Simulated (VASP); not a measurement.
# BaY2OsO5 (P1) in VASP: single point with PBE

Aim: the single point of BaY2OsO5 with PBE.

Everything below comes from runs of VASP 6.6.1. Logs are shortened: lines on timing, memory, paths and dates and some standing lists are left out, and cuts for length are marked.

## 1. The cell of the first run

The typed cell holds 9 atoms: a = 5.811 Å, b = 3.794 Å, c = 6.687 Å, α = 74.33°, β = 64.31°, γ = 89.24°.

## 2. Single point, PBE

File INCAR:

```
PREC     = Accurate       # precision mode
ENCUT    = 520            # plane-wave cutoff, eV
EDIFF    = 1E-6           # SCF threshold, eV
ISMEAR   = -1             # smearing method
SIGMA    = 0.1            # smearing width, eV
LREAL    = False          # projectors in reciprocal space
LASPH    = True           # aspherical terms in the spheres
NELM     = 120            # most SCF steps
ALGO     = Normal         # electronic algorithm
ISIF     = 2              # what is computed and relaxed
LWAVE    = False          # write WAVECAR
LCHARG   = False          # write CHGCAR
GGA      = PE             # functional
NBANDS   = 45             # bands
GGA_COMPAT= False
```

File KPOINTS:

```
regular mesh
0
Gamma
  3 4 3
```

File POSCAR:

```
BaY2OsO5
1.0
    0.0383460000      5.8106610000      0.0161240000
    3.7941650000      0.0250340000      0.0428290000
    1.8517850000      2.9020020000     -5.7325160000
Ba Y Os O
1 2 1 5
Direct
    0.5150730717      0.0196348203      0.9930187684
    0.1980005598      0.1918978001      0.5897555893
    0.7990136136      0.7956767084      0.3990913123
    0.9970706410      0.5137647563      0.9971471162
    0.3851122958      0.6615534111      0.6851517243
    0.8917622200      0.6687412908      0.7292588969
    0.6413725654      0.3543578307      0.2894978894
    0.0751665459      0.3472128719      0.2923755931
    0.0138246651      0.0222895311      0.9820749820
```

Potentials or basis: VASP PAW PBE potentials, release 64 (Ba_sv, Y_sv, Os, O).

Command:

```console
$ cat potpaw_PBE.64/Ba_sv/POTCAR potpaw_PBE.64/Y_sv/POTCAR potpaw_PBE.64/Os/POTCAR potpaw_PBE.64/O/POTCAR > POTCAR
$ mpirun -np 1 vasp_std > vasp.out
```

OUTCAR:

```text
PREC = Accurate
   ENCUT = 520
   EDIFF = 1E-6
   ISMEAR = -1
   LREAL = False
   LASPH = True
   NELM = 120
   ISIF = 2
   GGA = PE

 ion  position               nearest neighbor table
   1  0.515  0.020  0.993-   6 2.74   9 2.87   6 2.90   9 2.94   7 2.95   8 2.99   5 3.05   7 3.06
                             5 3.09   8 3.17   4 3.38   4 3.41   4 3.52   4 3.58   2 3.65   3 3.66
   2  0.198  0.192  0.590-   9 2.26   8 2.32   5 2.34   6 2.37   7 2.44   5 2.46   6 2.59   4 2.99
                             4 3.05   3 3.60   3 3.62   3 3.62   1 3.65   3 3.72   1 3.80   1 3.84
   3  0.799  0.796  0.399-   5 2.28   7 2.34   7 2.36   8 2.36   8 2.40   9 2.41   6 2.42   4 2.92
                             4 3.07   2 3.60   2 3.62   2 3.62   1 3.66   2 3.72   1 3.80   1 3.91
   4  0.997  0.514  0.997-   9 1.89   9 1.91   6 2.07   7 2.09   8 2.14   5 2.25   3 2.92   2 2.99
                             2 3.05   3 3.07   1 3.38   1 3.41   1 3.52   1 3.58
   5  0.385  0.662  0.685-   4 2.25   3 2.28   2 2.34   2 2.46   1 3.05   1 3.09
   6  0.892  0.669  0.729-   4 2.07   2 2.37   3 2.42   2 2.59   1 2.74   1 2.90
   7  0.641  0.354  0.289-   4 2.09   3 2.34   3 2.36   2 2.44   1 2.95   1 3.06
   8  0.075  0.347  0.292-   4 2.14   2 2.32   3 2.36   3 2.40   1 2.99   1 3.17
   9  0.014  0.022  0.982-   4 1.89   4 1.91   2 2.26   3 2.41   1 2.87   1 2.94

  LATTYP: Found a triclinic cell.
 ALAT       =    10.6896452267
 B/A-ratio  =     0.5435923993
 C/A-ratio  =     1.0781227684
 COS(alpha) =     0.0055982265
 COS(beta)  =     0.5476180524
 COS(gamma) =     0.8207539950

  Lattice vectors:

 A1 = (   2.0190720000,   8.7443540000,   5.8075930000)
 A2 = (   0.0383460000,   5.8106610000,   0.0161240000)
 A3 = (   0.1289410000,   0.0316910000,  11.5239850000)

Analysis of symmetry for initial positions (statically):
=====================================================================
 Subroutine PRICEL returns:
 Original cell was already a primitive cell.

 Routine SETGRP: Setting up the symmetry group for a
 triclinic supercell.

 Subroutine GETGRP returns: Found  1 space group operations
 (whereof  1 operations were pure point group operations)
 out of a pool of  2 trial point group operations.

The static configuration has the point symmetry C_1 .

Analysis of symmetry for dynamics (positions and initial velocities):
=====================================================================
 Subroutine PRICEL returns:
 Original cell was already a primitive cell.

 Routine SETGRP: Setting up the symmetry group for a
 triclinic supercell.

[... 120 lines left out ...]
   POTIM  = 0.5000    time-step for ionic-motion
   TEBEG  =    0.0;   TEEND  =   0.0 temperature during run
   PSTRESS=    0.0 pullay stress
   NELECT =      70.0000    total number of electrons
   NUPDOWN=      -1.0000    fix difference up-down
   EMIN   =  10.00;   EMAX   =-10.00  energy-range for DOS
   EFERMI =   0.00;   METHOD = LEGACY
   ISMEAR =    -1;   SIGMA  =   0.10  broadening in eV -4-tet -1-fermi 0-gaus
   EFERMI_NEDOS =   21; number of points for ismear=-14 and -15
   IALGO  =     38    algorithm
   IMIX   =      4    mixing-type and parameters
     AMIX     =   0.40;   BMIX     =  1.00
     AMIX_MAG =   1.60;   BMIX_MAG =  1.00
  volume/ion in A,a.u.               =      14.11        95.23
  Fermi-wavevector in a.u.,A,eV,Ry     =   1.342234  2.536455 24.512160  1.801593
  Thomas-Fermi vector in A             =   2.470404
   LORBIT       =      0    0 simple, 1 ext, 2 COOP (PROOUT), +10 PAW based schemes
   GGA     = PE    functional components
   LHFCALC =     F    Hartree Fock is set to
   AEXX    =    0.0000 exact exchange contribution
   IVDW    =     0    specifies the selected vdW correction
   LEPSILON=     F    determine dielectric tensor
   LRPA    =     F    only Hartree local field effects (RPA)
 non-spin polarized calculation
  energy-cutoff  :      520.00
  volume of cell :      127.01
 maximum number of plane-waves:      3441
 NGX is ok and might be reduce to    48

 number of electron      70.0000003 magnetization

 Free energy of the ion-electron system (eV)
  ---------------------------------------------------
  ext. energy  EPLUGINS =         0.00000000
  ---------------------------------------------------
  free energy    TOTEN  =       -71.72222922 eV

  energy without entropy =      -71.63675072  energy(sigma->0) =      -71.67948997

 E-fermi :   6.7789     XC(G=0): -11.1328

 val. band max:        6.7659754991   @ k =  -0.3333   0.5000   0.3333
 cond. band min:       6.7843617985   @ k =  -0.0000  -0.2500   0.3333
 fundamental gap:      0.0183862994
 Fermi energy:         6.7788866121

 k-point     1 :       0.0000    0.0000    0.0000
  band No.  band energies     occupation
      1     -37.0069      2.00000
      2     -36.8704      2.00000
      3     -22.3130      2.00000
      4     -17.6648      2.00000
      5     -17.6135      2.00000
      6     -17.3433      2.00000
[... 901 lines left out ...]
     44      10.0058      0.00000
     45      10.1839      0.00000

------------------------ aborting loop because EDIFF is reached ----------------------------------------

  FORCE on cell =-STRESS in cart. coord.  units (eV):
  Direction    XX          YY          ZZ          XY          YZ          ZX
  --------------------------------------------------------------------------------------
  -------------------------------------------------------------------------------------
  Total       13.4974519      1.6313632      0.3789665     -0.3769104     -0.7084241     -0.5417728
  in kB      170.2647850     20.5789733      4.7805064     -4.7545692     -8.9364773     -6.8342402
  external PRESSURE =      65.2080882 kB  Pullay stress =       0.0000000 kB

 VOLUME and BASIS-vectors are now :
 -----------------------------------------------------------------------------
  energy-cutoff  :      520.00
  volume of cell :      127.01
      direct lattice vectors                 reciprocal lattice vectors
     0.038346000  5.810661000  0.016124000    -0.002108479  0.171871827  0.086326482
     3.794165000  0.025034000  0.042829000     0.262629149 -0.001965809  0.083842406
     1.851785000  2.902002000 -5.732516000     0.001956235  0.000468741 -0.173574254

 POSITION                                       TOTAL-FORCE (eV/Angst)
 -----------------------------------------------------------------------------------
      1.93311      5.87515     -5.68335         0.069206     -0.546230     -0.081742
      1.82779      2.86679     -3.36937         0.406658      0.424846      0.846053
      3.78860      5.82088     -2.24084         0.127743      0.237774     -0.654613
      3.83404      8.70022     -5.67808         0.095483      0.877807     -0.684649
      3.79356      4.24263     -3.89310        -0.039815     -0.288731     -0.383224
      3.92194      7.31478     -4.13747        -0.433477     -0.548675      1.190549
      1.90517      4.57579     -1.63403        -0.097518     -1.384466     -0.208612
      1.86168      1.29393     -1.65996        -0.007931      1.088305     -0.139670
      1.90369      2.93087     -5.62858        -0.120348      0.139371      0.115909
 -----------------------------------------------------------------------------------
    total drift:                               -0.000435      0.000043     -0.000082

  FREE ENERGIE OF THE ION-ELECTRON SYSTEM (eV)
  ---------------------------------------------------
  free  energy   TOTEN  =       -71.7222292173 eV

  energy  without entropy=      -71.6367507155  energy(sigma->0) =      -71.67948997
```

Wall time 3.4 min (1 thread of Intel Xeon 8481C, shared host); peak memory 0.32 GiB.

What came out:

* Free energy: -71.7222 eV
* Pressure: 6.5 GPa
* Largest force: 1.403 eV/Å
* Band gap on the k mesh: zero (bands 35 and 36 overlap by 0.33 eV)

Forces in eV/Å, atoms in the order of the input:
```
Ba   0.069 -0.546 -0.082
Y    0.407  0.425  0.846
Y    0.128  0.238 -0.655
Os   0.095  0.878 -0.685
O   -0.040 -0.289 -0.383
O   -0.433 -0.549  1.191
O   -0.098 -1.384 -0.209
O   -0.008  1.088 -0.140
O   -0.120  0.139  0.116
```

Caveat: the k points lie up to 0.43 Å⁻¹ apart; spin-orbit coupling is left out, which moves the levels of the heavy elements; forces of over 1 eV/Å act on the atoms, so gaps and moduli don't describe the material at rest.
